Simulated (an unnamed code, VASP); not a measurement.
# InGaN2: VASP beside the unnamed code

The input INCAR:

```
SYSTEM = InGaN2
PREC = Accurate
ENCUT = 520
EDIFF = 1E-7
ISMEAR = 0
SIGMA = 0.1
LREAL = .FALSE.
LASPH = .TRUE.
NELM = 100
ALGO = Normal
ISIF = 2
LWAVE = .FALSE.
LCHARG = .FALSE.
GGA = PE
NBANDS = 26
```

File KPOINTS:

```
Automatic mesh
0
G
  6 6 4
  0 0 0
```

The input POSCAR:

```
InGaN2
1.0
    3.5189845600      0.0000000000      0.0000000000
    0.0000000000      3.5189845600      0.0000000000
    0.0000000000      0.0000000000      5.3288998800
In Ga N
1 1 2
Direct
    0.0000000000      0.0000000000      0.5000000000
    0.5000000000      0.5000000000      0.5000000000
    0.0000000000      0.0000000000      0.1208137200
    0.0000000000      0.0000000000      0.8791862800
```

Input for the unnamed code:

```yaml
crystal:
  lattice:
    - [3.51898456, 0.0, 0.0]
    - [0.0, 3.51898456, 0.0]
    - [0.0, 0.0, 5.32889988]
  atoms:
    - { symbol: In, position: [0.0, 0.0, 0.5] }
    - { symbol: Ga, position: [0.5, 0.5, 0.5] }
    - { symbol: "N", position: [0.0, 0.0, 0.12081372] }
    - { symbol: "N", position: [0.0, 0.0, 0.87918628] }
basis:
  ecutwfc: 420
kpoints:
  mp_grid: { grid: [6, 6, 4] }
hamiltonian:
  xc: pbe
scf:
  occupations: { method: gaussian, width: 0.1 }
  lower_state_search: "off"
output:
  forces: true
  stress: true
  eigenvalues: true
```

Alike in both runs: task single point; functional PBE; k mesh 6 × 6 × 4; occupations gaussian, width 0.1 eV; no spin polarisation.

```csv
,VASP,unnamed code
version,VASP 6.6.1,unnamed code
potentials or method,"VASP PAW PBE potentials, release 64 (In_d, Ga_d, N), cutoff 520 eV","scalar-relativistic, plane waves, PAW"
valence electrons in the cell,36,36
```

```tsv
	VASP	unnamed code	unnamed code less VASP
gap on the k mesh at the Fermi level (eV)	none	none	-
pressure (GPa)	22.1	22.0	-0.17
traceless stress, the component that is largest in VASP (GPa)	-4.94	-5.12	-0.175
rms of the force components (eV/Å)	4.067	4.113	+0.0459
```

Atom by atom the forces differ by 0.046 eV/Å (rms over components). A gap of «none» marks a metal or a gap that the smearing closes.

How long it took:

- unnamed code: 5.9 s of wall time on 1 thread of an Intel Xeon at 2.5 GHz (Skylake/Cascade Lake), started by `dft run input.yaml --threads 1 --pin off --max-ram 2560MiB --backend cpu --events-out ev --progress --plain --runs-dir out`.

Each run was timed once on a shared host, so it is rough. A run may also have computed things that aren't shown. The unnamed code was a development build. These times show the scale of the cost.
